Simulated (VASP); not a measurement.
# CmTe (P6_3mc) in VASP: a series of runs

The runs below take CmTe through single point, with PBE.

Everything below comes from runs of VASP 6.6.1. Logs are shortened: lines on timing, memory, paths and dates and some standing lists are left out, and cuts for length are marked.

**1. The cell of the first run**

It takes space group P6_3mc (No. 186, hexagonal). The conventional cell has a = 4.432 Å, b = 4.432 Å, c = 9.513 Å, α = 90.00°, β = 90.00°, γ = 120.00°. Cm (site symmetry 3m) has 4 Te at 3.06 to 3.07 Å within 4.0 Å. Te (site symmetry 3m) has 4 Cm at 3.06 to 3.07 Å within 4.0 Å.

**2. Single point, PBE, collinear spin**

Input file INCAR:

```
PREC     = Accurate       # precision mode
ENCUT    = 520            # plane-wave cutoff, eV
EDIFF    = 1E-7           # SCF threshold, eV
ISMEAR   = 0              # smearing method
SIGMA    = 0.05           # smearing width, eV
LREAL    = False          # projectors in reciprocal space
LASPH    = True           # aspherical terms in the spheres
NELM     = 150            # most SCF steps
ALGO     = Normal         # electronic algorithm
ISIF     = 2              # what is computed and relaxed
LWAVE    = False          # write WAVECAR
LCHARG   = False          # write CHGCAR
ISPIN    = 2              # spin polarisation
MAGMOM   = 7.59 7.59 0 0  # initial moments
LORBIT   = 11             # projections on sites
LMAXMIX  = 6              # l up to which the mixer works
GGA      = PE             # functional
NBANDS   = 36             # bands
```

Input file KPOINTS:

```
Automatic mesh
0
Gamma
  10 10 4
```

Input file POSCAR:

```
CmTe
1.0
    4.4323940081      0.0000000001      0.0000000000
   -2.2161970041      3.8385658105      0.0000000000
    0.0000000000      0.0000000000      9.5128420457
Cm Te
2 2
Direct
    0.6666666667      0.3333333333     -0.0267207332
    0.3333333333      0.6666666667      0.4732792668
    0.6666666667      0.3333333333      0.6519207332
    0.3333333333      0.6666666667      0.1519207332
```

Potentials or basis: VASP PAW PBE potentials, release 64 (Cm, Te).

The run is started by

```sh
$ cat potpaw_PBE.64/Cm/POTCAR potpaw_PBE.64/Te/POTCAR > POTCAR
$ mpirun -np 1 vasp_std > vasp.out
```

OUTCAR:

```text
PREC = Accurate
   ENCUT = 520
   EDIFF = 1E-7
   ISMEAR = 0
   LREAL = False
   LASPH = True
   NELM = 150
   ISIF = 2
   ISPIN = 2
   LORBIT = 11
   GGA = PE

 ion  position               nearest neighbor table
   1  0.667  0.333  0.973-   3 3.06   4 3.07   4 3.07   4 3.07
   2  0.333  0.667  0.473-   4 3.06   3 3.07   3 3.07   3 3.07
   3  0.667  0.333  0.652-   1 3.06   2 3.07   2 3.07   2 3.07
   4  0.333  0.667  0.152-   2 3.06   1 3.07   1 3.07   1 3.07

  LATTYP: Found a hexagonal cell.
 ALAT       =     4.4323940081
 C/A-ratio  =     2.1462085790

  Lattice vectors:

 A1 = (   4.4323940081,   0.0000000001,   0.0000000000)
 A2 = (  -2.2161970041,   3.8385658105,   0.0000000000)
 A3 = (   0.0000000000,   0.0000000000,   9.5128420457)

Analysis of symmetry for initial positions (statically):
=====================================================================
 Subroutine PRICEL returns:
 Original cell was already a primitive cell.

 Routine SETGRP: Setting up the symmetry group for a
 hexagonal supercell.

 Subroutine GETGRP returns: Found 12 space group operations
 (whereof  6 operations were pure point group operations)
 out of a pool of 24 trial point group operations.

The static configuration has the point symmetry C_3v.
 The point group associated with its full space group is C_6v.

Analysis of symmetry for dynamics (positions and initial velocities):
=====================================================================
 Subroutine PRICEL returns:
 Original cell was already a primitive cell.

 Routine SETGRP: Setting up the symmetry group for a
 hexagonal supercell.

 Subroutine GETGRP returns: Found 12 space group operations
 (whereof  6 operations were pure point group operations)
 out of a pool of 24 trial point group operations.

The dynamic configuration has the point symmetry C_3v.
 The point group associated with its full space group is C_6v.

Analysis of structural, dynamic, and magnetic symmetry:
=====================================================================
 Subroutine PRICEL returns:
 Original cell was already a primitive cell.

 Routine SETGRP: Setting up the symmetry group for a
 hexagonal supercell.

 Subroutine GETGRP returns: Found 12 space group operations
 (whereof  6 operations were pure point group operations)
 out of a pool of 24 trial point group operations.

The overall configuration has the point symmetry C_3v.
 The point group associated with its full space group is C_6v.

 Subroutine INISYM returns: Found 12 space group operations
 (whereof  6 operations are pure point group operations),
 and found     1 'primitive' translations

----------------------------------------------------------------------------------------

                                     Primitive cell

  volume of cell :     161.8518

  direct lattice vectors                    reciprocal lattice vectors
     4.432394008  0.000000000  0.000000000     0.225611712  0.130256983  0.000000000
    -2.216197004  3.838565811  0.000000000    -0.000000000  0.260513965  0.000000000
     0.000000000  0.000000000  9.512842046     0.000000000  0.000000000  0.105121056

  length of vectors
     4.432394008  4.432394008  9.512842046     0.260513965  0.260513965  0.105121056

  position of ions in fractional coordinates (direct lattice)
     0.666666667  0.333333333  0.973279267
     0.333333333  0.666666667  0.473279267
     0.666666667  0.333333333  0.651920733
     0.333333333  0.666666667  0.151920733

  ion indices of the primitive-cell ions
   primitive index   ion index
                 1           1
                 2           2
                 3           3
                 4           4

----------------------------------------------------------------------------------------

 KPOINTS: Automatic mesh

Automatic generation of k-mesh.
 Grid dimensions read from file:
 generate k-points for:   10   10    4

 Generating k-lattice:

  Cartesian coordinates                     Fractional coordinates (reciprocal lattice)
     0.022561171  0.013025698  0.000000000     0.100000000  0.000000000  0.000000000
    -0.000000000  0.026051397  0.000000000    -0.000000000  0.100000000  0.000000000
     0.000000000  0.000000000  0.026280264     0.000000000  0.000000000  0.250000000

  Length of vectors
     0.026051397  0.026051397  0.026280264

  Shift w.r.t. Gamma in fractional coordinates (k-lattice)
     0.000000000  0.000000000  0.000000000

 Subroutine IBZKPT returns following result:
 ===========================================

 Found     42 irreducible k-points:

 Following reciprocal coordinates:
            Coordinates               Weight
  0.000000  0.000000  0.000000      1.000000
  0.100000 -0.000000  0.000000      6.000000
  0.200000 -0.000000  0.000000      6.000000
  0.300000 -0.000000  0.000000      6.000000
  0.400000 -0.000000  0.000000      6.000000
  0.500000 -0.000000  0.000000      3.000000
[... 16 lines left out ...]
  0.300000  0.100000  0.250000     24.000000
  0.400000  0.100000  0.250000     24.000000
 [... further k-points ...]
   k-points           NKPTS =     42   k-points in BZ     NKDIM =     42   number of bands    NBANDS=     36
   number of dos      NEDOS =    301   number of ions     NIONS =      4
   total plane-waves  NPLWV =  93312
   dimension x,y,z NGX =    36 NGY =   36 NGZ =   72
   dimension x,y,z NGXF=    72 NGYF=   72 NGZF=  144
   ions per type =               2   2
   NGX,Y,Z   is equivalent  to a cutoff of  13.50, 13.50, 12.58 a.u.
   NGXF,Y,Z  is equivalent  to a cutoff of  27.01, 27.01, 25.17 a.u.
 SYSTEM =  unknown system
   PREC   = accura    normal or accurate (medium, high low for compatibility)
   ISTART =      0    job   : 0-new  1-cont  2-samecut
   ICHARG =      2    charge: 1-file 2-atom 10-const
   ISPIN  =      2    spin polarized calculation?
   LNONCOLLINEAR =      F non collinear calculations
   LSORBIT =      F    spin-orbit coupling
   LASPH  =      T    aspherical Exc in radial PAW
   ENCUT  =  520.0 eV  38.22 Ry    6.18 a.u.   8.24  8.24 17.69*2*pi/ulx,y,z
   NELM   =    150;   NELMIN=  2; NELMDL= -5     # of ELM steps
   EDIFF  = 0.1E-06   stopping-criterion for ELM
   LREAL  =      F    real-space projection
   EDIFFG = 0.1E-05   stopping-criterion for IOM
   NSW    =      0    number of steps for IOM
   IBRION =     -1    ionic relax: 0-MD 1-quasi-New 2-CG
   NFREE  =      0    steps in history (QN), initial steepest desc. (CG)
   ISIF   =      2    stress and relaxation
   ISYM   =      2    0-nonsym 1-usesym 2-fastsym
   POTIM  = 0.5000    time-step for ionic-motion
   TEBEG  =    0.0;   TEEND  =   0.0 temperature during run
   PSTRESS=    0.0 pullay stress
   NELECT =      48.0000    total number of electrons
   NUPDOWN=      -1.0000    fix difference up-down
   EMIN   =  10.00;   EMAX   =-10.00  energy-range for DOS
   EFERMI =   0.00;   METHOD = LEGACY
   ISMEAR =     0;   SIGMA  =   0.05  broadening in eV -4-tet -1-fermi 0-gaus
   EFERMI_NEDOS =   21; number of points for ismear=-14 and -15
   IALGO  =     38    algorithm
   IMIX   =      4    mixing-type and parameters
     AMIX     =   0.40;   BMIX     =  1.00
     AMIX_MAG =   1.60;   BMIX_MAG =  1.00
  volume/ion in A,a.u.               =      40.46       273.06
  Fermi-wavevector in a.u.,A,eV,Ry     =   1.091732  2.063074 16.216494  1.191879
  Thomas-Fermi vector in A             =   2.227983
   LORBIT       =     11    0 simple, 1 ext, 2 COOP (PROOUT), +10 PAW based schemes
   GGA     = PE    functional components
   LHFCALC =     F    Hartree Fock is set to
   AEXX    =    0.0000 exact exchange contribution
   IVDW    =     0    specifies the selected vdW correction
   LEPSILON=     F    determine dielectric tensor
   LRPA    =     F    only Hartree local field effects (RPA)
 spin polarized calculation
 Gauss-broadening in eV      SIGMA  =   0.05
  energy-cutoff  :      520.00
  volume of cell :      161.85
 maximum number of plane-waves:      4385
 NGX is ok and might be reduce to    36
   NGX = 17   NGY = 17   NGZ = 35

 number of electron      47.9999999 magnetization       9.5795411

 number of electron      48.0000001 magnetization      15.7248315

 Free energy of the ion-electron system (eV)
  ---------------------------------------------------
  ext. energy  EPLUGINS =         0.00000000
  ---------------------------------------------------
  free energy    TOTEN  =       -44.65345872 eV

  energy without entropy =      -44.64854412  energy(sigma->0) =      -44.65100142

 E-fermi :   5.9932     XC(G=0):  -8.7393

 val. band max:        5.9887777454   @ k =   0.1000   0.1000   0.2500
 cond. band min:       5.9936585089   @ k =   0.1000  -0.0000   0.0000
 fundamental gap:      0.0048807634
 Fermi energy:         5.9931700026

 spin component 1

 k-point     1 :       0.0000    0.0000    0.0000
  band No.  band energies     occupation
      1     -47.0230      1.00000
      2     -47.0229      1.00000
      3     -16.9037      1.00000
      4     -16.8562      1.00000
      5     -16.8178      1.00000
      6     -16.8178      1.00000
[... 28 lines left out ...]
     35       7.4935      0.00000
     36       7.4935      0.00000

 k-point     2 :       0.1000   -0.0000    0.0000
  band No.  band energies     occupation
      1     -47.0229      1.00000
      2     -47.0228      1.00000
      3     -16.9012      1.00000
      4     -16.8555      1.00000
      5     -16.8283      1.00000
      6     -16.8255      1.00000
[... 28 lines left out ...]
     35       7.3936      0.00000
     36       7.4948      0.00000
[... 817 lines left out ...]
     35       7.6630      0.00000
     36       7.7698      0.00000

 k-point    24 :       0.4000    0.1000    0.2500
  band No.  band energies     occupation
      1     -47.0216      1.00000
      2     -47.0216      1.00000
      3     -16.9310      1.00000
      4     -16.9281      1.00000
      5     -16.8592      1.00000
      6     -16.8500      1.00000
[... 28 lines left out ...]
     35       7.9016      0.00000
     36       8.1892      0.00000

 [... further k-points ...]

 spin component 2

 k-point     1 :       0.0000    0.0000    0.0000
  band No.  band energies     occupation
      1     -43.2022      1.00000
      2     -43.2020      1.00000
      3     -14.1177      1.00000
      4     -14.0272      1.00000
      5     -13.9271      1.00000
      6     -13.9271      1.00000
[... 28 lines left out ...]
     35       8.8407      0.00000
     36       8.8407      0.00000

 k-point     2 :       0.1000   -0.0000    0.0000
  band No.  band energies     occupation
      1     -43.2020      1.00000
      2     -43.2018      1.00000
      3     -14.1132      1.00000
      4     -14.0259      1.00000
      5     -13.9419      1.00000
      6     -13.9379      1.00000
[... 28 lines left out ...]
     35       8.7653      0.00000
     36       8.8840      0.00000
[... 817 lines left out ...]
     35       9.0596      0.00000
     36       9.1750      0.00000

 k-point    24 :       0.4000    0.1000    0.2500
  band No.  band energies     occupation
      1     -43.2002      1.00000
      2     -43.2001      1.00000
      3     -14.0958      1.00000
      4     -14.0861      1.00000
      5     -14.0298      1.00000
      6     -14.0160      1.00000
[... 28 lines left out ...]
     35       9.2509      0.00000
     36       9.4218      0.00000

 [... further k-points ...]

------------------------ aborting loop because EDIFF is reached ----------------------------------------

  FORCE on cell =-STRESS in cart. coord.  units (eV):
  Direction    XX          YY          ZZ          XY          YZ          ZX
  --------------------------------------------------------------------------------------
  -------------------------------------------------------------------------------------
  Total       -0.4547970     -0.4547970     -0.1017233     -0.0000000     -0.0000000      0.0000000
  in kB       -4.5020523     -4.5020523     -1.0069624     -0.0000000     -0.0000000      0.0000000
  external PRESSURE =      -3.3370224 kB  Pullay stress =       0.0000000 kB

 VOLUME and BASIS-vectors are now :
 -----------------------------------------------------------------------------
  energy-cutoff  :      520.00
  volume of cell :      161.85
      direct lattice vectors                 reciprocal lattice vectors
     4.432394008  0.000000000  0.000000000     0.225611712  0.130256983  0.000000000
    -2.216197004  3.838565811  0.000000000    -0.000000000  0.260513965  0.000000000
     0.000000000  0.000000000  9.512842046     0.000000000  0.000000000  0.105121056

 POSITION                                       TOTAL-FORCE (eV/Angst)
 -----------------------------------------------------------------------------------
      2.21620      1.27952      9.25865        -0.000000      0.000000     -0.050326
     -0.00000      2.55904      4.50223         0.000000     -0.000000     -0.050326
      2.21620      1.27952      6.20162        -0.000000      0.000000      0.050326
     -0.00000      2.55904      1.44520        -0.000000     -0.000000      0.050326
 -----------------------------------------------------------------------------------
    total drift:                                0.000000     -0.000000      0.000394

  FREE ENERGIE OF THE ION-ELECTRON SYSTEM (eV)
  ---------------------------------------------------
  free  energy   TOTEN  =       -44.6534587175 eV

  energy  without entropy=      -44.6485441200  energy(sigma->0) =      -44.65100142

 total charge

# of ion       s       p       d       f       tot
--------------------------------------------------
    1        2.168   6.231   0.705   6.998  16.102
    2        2.168   6.231   0.705   6.998  16.102
    3        1.349   2.106   0.026   0.000   3.481
    4        1.349   2.106   0.026   0.000   3.481
--------------------------------------------------
tot          7.032  16.674   1.464  13.995  39.165

 magnetization (x)

# of ion       s       p       d       f       tot
--------------------------------------------------
    1        0.047  -0.090   0.361   6.727   7.046
    2        0.047  -0.090   0.361   6.727   7.046
    3       -0.005  -0.063   0.020   0.000  -0.048
    4       -0.005  -0.063   0.020   0.000  -0.048
--------------------------------------------------
tot          0.085  -0.305   0.762  13.454  13.996
```

Run time: 24 min. Hardware: 1 thread of Intel Xeon 6975P-C (Granite Rapids), shared host; peak memory 0.61 GiB.

What came out:

- Free energy: -44.6535 eV
- Pressure: -0.3 GPa
- Largest force: 0.050 eV/Å
- Net moment: 15.72 μB per cell
- Site moments: Cm +7.05; Te -0.05 μB
- Valence electrons inside the program's atomic spheres: Cm 16.10; Te 3.48

Forces in eV/Å, atoms in the order of the input:
```
Cm   0.000  0.000 -0.050
Cm   0.000  0.000 -0.050
Te   0.000  0.000  0.050
Te   0.000  0.000  0.050
```

Stress tensor (GPa, compression positive):
```
-0.45  0.00  0.00
 0.00 -0.45  0.00
 0.00  0.00 -0.10
```

Caveat: the magnetic or orbital state may not be the lowest; spin-orbit coupling is left out, which moves the levels of the heavy elements.

(Part 1 of 2 ends here.)
